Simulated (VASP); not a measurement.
Crystal: PbS.

```
Pb S
1.0
     0.00000    2.96575    2.96575
     2.96575    0.00000    2.96575
     2.96575    2.96575    0.00000
Pb S
1 1
Direct
  0.00000 0.00000 0.00000
  0.50000 0.50000 0.50000
```

Base run:

| Item | Value |
| --- | --- |
| Program | VASP 6.6.1 |
| Functional | PBE |
| Potentials or basis | VASP PAW PBE potentials, release 64 (Pb_d, S) |
| Cutoff | 500 eV |
| k mesh | 5 × 5 × 5 |
| Occupations | gaussian, width 0.05 eV |
| Spin | no spin polarisation |

Its results: pressure 2.0 GPa.

The run is repeated on the same cell with these changes: k mesh from 5 × 5 × 5 to 3 × 3 × 3. What comes out?

Pressure 1.1 GPa.

Caveats: some runs use coarse meshes.

Of two timed runs behind this (PBE single point; inputs of 2 atoms), the shorter needed 12 s of wall time and the longer 17 s, on one MPI rank of Intel Xeon 8259CL. The hosts were shared with other jobs, which can slow a run.
